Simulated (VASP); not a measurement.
# Si (Immm) in VASP: further runs, part 2 of 2

VASP 6.6.1.

## Step 3: Single point, PBE (strain +0.0075 x Voigt [1, -1, 0, 0, 0, 0])

File INCAR:

```
SYSTEM = Si
PREC = Accurate ; ENCUT = 520
EDIFF = 1E-6 ; ISMEAR = 0
SIGMA = 0.05 ; LREAL = .False.
LASPH = .True. ; NELM = 60
ALGO = Normal ; ISIF = 2
LWAVE = .False. ; LCHARG = .False.
GGA = PE ; NBANDS = 16
```

File KPOINTS:

```
Automatic mesh
0
Gamma
  10 10 10
  0 0 0
```

File POSCAR:

```
Si
1.0
   -3.3708574054      3.3206709428      1.9305129928
    3.3708574054     -3.3206709428      1.9305129928
    3.3708574054      3.3206709428     -1.9305129928
Si
4
Direct
    0.1786098831      0.1786098831      0.3572197663
    0.8213901169      0.8213901169      0.6427802337
    0.1786098831      0.8213901169      0.0000000000
    0.8213901169      0.1786098831      0.0000000000
```

Potentials or basis: VASP PAW PBE potentials, release 64 (Si).

The run is started by

```
$ cat potpaw_PBE.64/Si/POTCAR > POTCAR
$ mpirun -np 1 vasp_std > vasp.out
```

OUTCAR:

```text
SYSTEM = Si
   PREC = Accurate
   ENCUT = 520
   EDIFF = 1E-6
   ISMEAR = 0
   LREAL = .False.
   LASPH = .True.
   NELM = 60
   ISIF = 2
   GGA = PE

 ion  position               nearest neighbor table
   1  0.179  0.179  0.357-   2 2.36   2 2.36   4 2.37   3 2.41
   2  0.821  0.821  0.643-   1 2.36   1 2.36   3 2.37   4 2.41
   3  0.179  0.821  0.000-   4 2.36   4 2.36   2 2.37   1 2.41
   4  0.821  0.179  0.000-   3 2.36   3 2.36   1 2.37   2 2.41

  LATTYP: Found a body centered orthorhombic cell.
 ALAT       =     3.8610259856
 B/A-ratio  =     1.7200976917
 C/A-ratio  =     1.7460941304

  Lattice vectors:

 A1 = (  -3.3708574054,   3.3206709428,  -1.9305129928)
 A2 = (  -3.3708574054,  -3.3206709428,   1.9305129928)
 A3 = (   3.3708574054,   3.3206709428,   1.9305129928)

Analysis of symmetry for initial positions (statically):
=====================================================================
 Subroutine PRICEL returns:
 Original cell was already a primitive cell.

 Routine SETGRP: Setting up the symmetry group for a
 body centered orthorhombic supercell.

 Subroutine GETGRP returns: Found  8 space group operations
 (whereof  8 operations were pure point group operations)
 out of a pool of  8 trial point group operations.

The static configuration has the point symmetry D_2h.

Analysis of symmetry for dynamics (positions and initial velocities):
=====================================================================
 Subroutine PRICEL returns:
 Original cell was already a primitive cell.

 Routine SETGRP: Setting up the symmetry group for a
 body centered orthorhombic supercell.

 Subroutine GETGRP returns: Found  8 space group operations
 (whereof  8 operations were pure point group operations)
 out of a pool of  8 trial point group operations.

The dynamic configuration has the point symmetry D_2h.

 Subroutine INISYM returns: Found  8 space group operations
 (whereof  8 operations are pure point group operations),
 and found     1 'primitive' translations

----------------------------------------------------------------------------------------

                                     Primitive cell

  volume of cell :      86.4369

  direct lattice vectors                    reciprocal lattice vectors
    -3.370857405  3.320670943  1.930512993     0.000000000  0.150571980  0.258998516
     3.370857405 -3.320670943  1.930512993     0.148330214  0.000000000  0.258998516
     3.370857405  3.320670943 -1.930512993     0.148330214  0.150571980  0.000000000

  length of vectors
     5.110422250  5.110422250  5.110422250     0.299586636  0.298466218  0.211361713

  position of ions in fractional coordinates (direct lattice)
     0.178609883  0.178609883  0.357219766
     0.821390117  0.821390117  0.642780234
     0.178609883  0.821390117  0.000000000
     0.821390117  0.178609883  0.000000000

  ion indices of the primitive-cell ions
   primitive index   ion index
                 1           1
                 2           2
                 3           3
                 4           4

----------------------------------------------------------------------------------------

 KPOINTS: Automatic mesh

Automatic generation of k-mesh.
[... 24 lines left out ...]
  0.100000  0.000000 -0.000000      4.000000
  0.200000  0.000000 -0.000000      4.000000
  0.300000  0.000000 -0.000000      4.000000
  0.400000  0.000000 -0.000000      4.000000
  0.500000  0.000000  0.000000      2.000000
[... 16 lines left out ...]
 -0.400000  0.200000  0.000000      8.000000
 -0.300000  0.200000  0.000000      8.000000
 [... further k-points ...]
   k-points           NKPTS =    171   k-points in BZ     NKDIM =    171   number of bands    NBANDS=     16
   number of dos      NEDOS =    301   number of ions     NIONS =      4
   total plane-waves  NPLWV =  64000
   dimension x,y,z NGX =    40 NGY =   40 NGZ =   40
   dimension x,y,z NGXF=    80 NGYF=   80 NGZF=   80
   ions per type =               4
   NGX,Y,Z   is equivalent  to a cutoff of  13.01, 13.01, 13.01 a.u.
   NGXF,Y,Z  is equivalent  to a cutoff of  26.02, 26.02, 26.02 a.u.
 SYSTEM =  Si
   PREC   = accura    normal or accurate (medium, high low for compatibility)
   ISTART =      0    job   : 0-new  1-cont  2-samecut
   ICHARG =      2    charge: 1-file 2-atom 10-const
   ISPIN  =      1    spin polarized calculation?
   LNONCOLLINEAR =      F non collinear calculations
   LSORBIT =      F    spin-orbit coupling
   LASPH  =      T    aspherical Exc in radial PAW
   ENCUT  =  520.0 eV  38.22 Ry    6.18 a.u.   9.50  9.50  9.50*2*pi/ulx,y,z
   NELM   =     60;   NELMIN=  2; NELMDL= -5     # of ELM steps
   EDIFF  = 0.1E-05   stopping-criterion for ELM
   LREAL  =      F    real-space projection
   EDIFFG = 0.1E-04   stopping-criterion for IOM
   NSW    =      0    number of steps for IOM
   IBRION =     -1    ionic relax: 0-MD 1-quasi-New 2-CG
   NFREE  =      0    steps in history (QN), initial steepest desc. (CG)
   ISIF   =      2    stress and relaxation
   ISYM   =      2    0-nonsym 1-usesym 2-fastsym
   POTIM  = 0.5000    time-step for ionic-motion
   TEBEG  =    0.0;   TEEND  =   0.0 temperature during run
   PSTRESS=    0.0 pullay stress
   NELECT =      16.0000    total number of electrons
   NUPDOWN=      -1.0000    fix difference up-down
   EMIN   =  10.00;   EMAX   =-10.00  energy-range for DOS
   EFERMI =   0.00;   METHOD = LEGACY
   ISMEAR =     0;   SIGMA  =   0.05  broadening in eV -4-tet -1-fermi 0-gaus
   EFERMI_NEDOS =   21; number of points for ismear=-14 and -15
   IALGO  =     38    algorithm
   IMIX   =      4    mixing-type and parameters
     AMIX     =   0.40;   BMIX     =  1.00
     AMIX_MAG =   1.60;   BMIX_MAG =  1.00
  volume/ion in A,a.u.               =      21.61       145.83
  Fermi-wavevector in a.u.,A,eV,Ry     =   0.933000  1.763115 11.843733  0.870490
  Thomas-Fermi vector in A             =   2.059657
   LORBIT       =      0    0 simple, 1 ext, 2 COOP (PROOUT), +10 PAW based schemes
   GGA     = PE    functional components
   LHFCALC =     F    Hartree Fock is set to
   AEXX    =    0.0000 exact exchange contribution
   IVDW    =     0    specifies the selected vdW correction
   LEPSILON=     F    determine dielectric tensor
   LRPA    =     F    only Hartree local field effects (RPA)
 non-spin polarized calculation
 Gauss-broadening in eV      SIGMA  =   0.05
  energy-cutoff  :      520.00
  volume of cell :       86.44
 maximum number of plane-waves:      2350
 NGX is ok and might be reduce to    40

 number of electron      16.0000000 magnetization

 Free energy of the ion-electron system (eV)
  ---------------------------------------------------
  ext. energy  EPLUGINS =         0.00000000
  ---------------------------------------------------
  free energy    TOTEN  =       -21.28996894 eV

  energy without entropy =      -21.28996894  energy(sigma->0) =      -21.28996894

 E-fermi :   5.4919     XC(G=0):  -9.0190

 val. band max:        5.3141511710   @ k =   0.5000   0.5000   0.5000
 cond. band min:       5.6801391384   @ k =  -0.1000  -0.2000   0.1000
 fundamental gap:      0.3659879674
 Fermi energy:         5.4919180234

 k-point     1 :       0.0000    0.0000    0.0000
  band No.  band energies     occupation
      1      -6.6459      2.00000
      2      -2.4967      2.00000
      3      -0.3287      2.00000
      4      -0.1609      2.00000
      5       1.5876      2.00000
      6       3.7862      2.00000
[... 433 lines left out ...]
      3      -0.5170      2.00000
      4       0.3543      2.00000
      5       2.7600      2.00000
      6       2.9291      2.00000
[... 8 lines left out ...]
     15      11.3377      0.00000
     16      11.7971      0.00000

 [... further k-points ...]

------------------------ aborting loop because EDIFF is reached ----------------------------------------

  FORCE on cell =-STRESS in cart. coord.  units (eV):
  Direction    XX          YY          ZZ          XY          YZ          ZX
  --------------------------------------------------------------------------------------
  -------------------------------------------------------------------------------------
  Total       -0.7478100      0.7175416     -0.0435548      0.0000000      0.0000000      0.0000000
  in kB      -13.8612669     13.3002160     -0.8073239      0.0000000      0.0000000      0.0000000
  external PRESSURE =      -0.4561249 kB  Pullay stress =       0.0000000 kB

 VOLUME and BASIS-vectors are now :
 -----------------------------------------------------------------------------
  energy-cutoff  :      520.00
  volume of cell :       86.44
      direct lattice vectors                 reciprocal lattice vectors
    -3.370857405  3.320670943  1.930512993     0.000000000  0.150571980  0.258998516
     3.370857405 -3.320670943  1.930512993     0.148330214  0.000000000  0.258998516
     3.370857405  3.320670943 -1.930512993     0.148330214  0.150571980  0.000000000

 POSITION                                       TOTAL-FORCE (eV/Angst)
 -----------------------------------------------------------------------------------
      1.20414      1.18621     -0.00000        -0.106589      0.116959     -0.000000
      2.16672      2.13446      1.93051         0.106589     -0.116959      0.000000
      2.16672     -2.13446      1.93051         0.106589      0.116959     -0.000000
     -2.16672      2.13446      1.93051        -0.106589     -0.116959      0.000000
 -----------------------------------------------------------------------------------
    total drift:                               -0.000000     -0.000000      0.000000

  FREE ENERGIE OF THE ION-ELECTRON SYSTEM (eV)
  ---------------------------------------------------
  free  energy   TOTEN  =       -21.2899689363 eV

  energy  without entropy=      -21.2899689361  energy(sigma->0) =      -21.28996894
```

OSZICAR:

```text
N       E                     dE             d eps       ncg     rms          rms(c)
DAV:   1     0.251951607546E+02    0.25195E+02   -0.58380E+03  5472   0.810E+02
DAV:   2    -0.198366629953E+02   -0.45032E+02   -0.40569E+02  7464   0.117E+02
DAV:   3    -0.216761275318E+02   -0.18395E+01   -0.18252E+01  7552   0.223E+01
DAV:   4    -0.216994926218E+02   -0.23365E-01   -0.23361E-01  6752   0.324E+00
DAV:   5    -0.216999724993E+02   -0.47988E-03   -0.47985E-03  7720   0.440E-01    0.668E+00
DAV:   6    -0.214093737788E+02    0.29060E+00   -0.13856E-01  6360   0.178E+00    0.404E+00
DAV:   7    -0.212855648178E+02    0.12381E+00   -0.25376E-01  6784   0.244E+00    0.338E-01
DAV:   8    -0.212887596201E+02   -0.31948E-02   -0.25332E-02  6376   0.848E-01    0.168E-01
DAV:   9    -0.212896932101E+02   -0.93359E-03   -0.17276E-03  7440   0.233E-01    0.923E-02
DAV:  10    -0.212899175878E+02   -0.22438E-03   -0.30885E-04  6664   0.891E-02    0.359E-02
DAV:  11    -0.212899662633E+02   -0.48676E-04   -0.65975E-05  7288   0.441E-02    0.784E-03
DAV:  12    -0.212899688325E+02   -0.25692E-05   -0.31112E-06  7008   0.967E-03    0.224E-03
DAV:  13    -0.212899689363E+02   -0.10387E-06   -0.73364E-07  5968   0.456E-03
   1 F= -.21289969E+02 E0= -.21289969E+02  d E =-.197561E-09
```

Wall time 2.1 min (1 thread of Intel Xeon Platinum 8488C (Sapphire Rapids), shared host); peak memory 0.34 GiB.

What came out:

```
Free energy            : -21.2900 eV
Pressure               : 0.0 GPa
Largest force          : 0.158 eV/Å
Band gap on the k mesh : 0.37 eV (least direct gap 0.40 eV)
```

Forces in eV/Å, atoms in the order of the input:
```
Si  -0.107  0.117  0.000
Si   0.107 -0.117  0.000
Si   0.107  0.117  0.000
Si  -0.107 -0.117  0.000
```

Caveat: the cell differs from its parent crystal (strain +0.0075 x Voigt [1, -1, 0, 0, 0, 0]).

## Step 4: Single point, PBE (strain +0.0025 x Voigt [1, -1, 0, 0, 0, 0])

File INCAR:

```
PREC = Accurate
ENCUT = 520
EDIFF = 1E-6
ISMEAR = 0
SIGMA = 0.05
LREAL = False
LASPH = True
NELM = 100
ALGO = Normal
ISIF = 2
LWAVE = False
LCHARG = False
GGA = PE
NBANDS = 16
```

File KPOINTS:

```
regular mesh
0
Gamma
  10 10 10
```

File POSCAR:

```
Si
1.0
   -3.3541285845      3.3373997637      1.9305129928
    3.3541285845     -3.3373997637      1.9305129928
    3.3541285845      3.3373997637     -1.9305129928
Si
4
Direct
    0.1786098831      0.1786098831      0.3572197663
    0.8213901169      0.8213901169      0.6427802337
    0.1786098831      0.8213901169      0.0000000000
    0.8213901169      0.1786098831      0.0000000000
```

The run is started by

```
$ cat potpaw_PBE.64/Si/POTCAR > POTCAR
$ mpirun -np 1 vasp_std > vasp.out
```

Wall time 2.2 min (1 thread of Intel Xeon Platinum 8488C (Sapphire Rapids), shared host); peak memory 0.33 GiB.

Results (log left out):

- Free energy: -21.2948 eV
- Pressure: -0.1 GPa
- Largest force: 0.053 eV/Å
- Band gap on the k mesh: 0.39 eV (least direct gap 0.43 eV)

Forces on the atoms (eV/Å):
```
Si  -0.036  0.038  0.000
Si   0.036 -0.038  0.000
Si   0.036  0.038  0.000
Si  -0.036 -0.038  0.000
```

Stress tensor (GPa, compression positive):
```
-0.52  0.00  0.00
 0.00  0.39  0.00
 0.00  0.00 -0.08
```

Levels at points of the mesh, in eV from the valence-band top:
```csv
k point,band 4,band 5,band 6,band 7,band 8,band 9,band 10,band 11,band 12,band 13
"(0.00, 0.00, 0.00)",-5.51,-3.70,-1.47,-1.44,-0.55,1.45,1.51,1.61,2.30,2.35
"(0.50, 0.00, 0.00)",-6.10,-4.27,-3.41,-2.32,-1.42,0.90,2.35,3.04,3.50,4.08
"(0.00, 0.50, 0.00)",-6.08,-4.28,-3.44,-2.35,-1.41,0.86,2.35,3.03,3.48,4.18
"(0.50, 0.50, 0.00)",-4.93,-2.79,-1.96,-1.84,-1.58,1.64,1.94,1.96,3.93,4.30
"(0.50, 0.50, 0.50)",-4.90,-2.87,-0.21,-0.03,0.00,0.43,3.02,3.45,4.01,4.45
```

Caveat: the cell differs from its parent crystal (strain +0.0025 x Voigt [1, -1, 0, 0, 0, 0]). A k mesh can miss the band edges.

## Step 5: Summary

```tsv
cell	gap on the mesh (eV)	pressure (GPa)	largest force (eV/Å)
a = 5.111 Å, angles 97.0, 99.4, 135.6°, 4 atoms	0.34	0.0	0.26
a = 5.110 Å, angles 97.5, 98.9, 135.6°, 4 atoms	0.37	0.0	0.16
a = 5.110 Å, angles 98.0, 98.5, 135.6°, 4 atoms	0.39	-0.1	0.05
```

Alike in all rows: task single point; level PBE; potentials or basis VASP PAW PBE potentials, release 64 (Si); no spin polarisation; k mesh 10 × 10 × 10; cutoff (eV) 520; smearing gaussian 0.05 eV.

Absolute energies hang on the potentials; compare differences alone.
